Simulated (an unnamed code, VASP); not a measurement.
**One calculation of MgSe, two programs**

```
Mg Se
1.0
     0.00000    2.93885    2.93885
     2.93885    0.00000    2.93885
     2.93885    2.93885    0.00000
Mg Se
1 1
Direct
  0.00000 0.00000 0.00000
  0.25000 0.25000 0.25000
```

Alike in both runs: task single point; functional PBEsol; k mesh 6 × 6 × 6; no spin polarisation.

|  | VASP | unnamed code |
| --- | --- | --- |
| version | VASP 6.6.1 | unnamed code |
| potentials or method | VASP PAW PBE potentials, release 64 (Mg, Se), cutoff 600 eV | scalar-relativistic, plane waves, PAW |
| occupations | gaussian, width 0.01 eV | fixed |
| valence electrons in the cell | 8 | 26 |

|  | VASP | unnamed code | unnamed code less VASP |
| --- | --- | --- | --- |
| gap on the k mesh at the Fermi level (eV) | 2.65 | 2.65 | -0.003 |
| least direct gap on the mesh (eV) | 2.65 | 2.65 | -0.003 |

VASP's potentials were made for PBE, not for PBEsol, and the unnamed code warns of the same on its side. VASP's potentials hold 8 valence electrons a cell and the unnamed code's 26, so a difference there can come from the potentials and not from the codes.

Time and hardware:

|  | VASP | unnamed code |
| --- | --- | --- |
| wall time | not given | 1.1 s |
| run on | 1 core | 4 threads |
| processor | Intel Xeon Platinum 8559C (Emerald Rapids) | Intel Xeon Platinum 8488C (Sapphire Rapids) |
| launch command | `mpirun -np 1 vasp_std > vasp.out` | `dft run input.yaml --threads 4 --pin off --max-ram 10240MiB --backend cpu --events-out ev --progress --plain --runs-dir out` |

Each run was timed once on a host shared with other jobs, which can slow it. A time includes anything else that the run computed. The unnamed code was a development build.
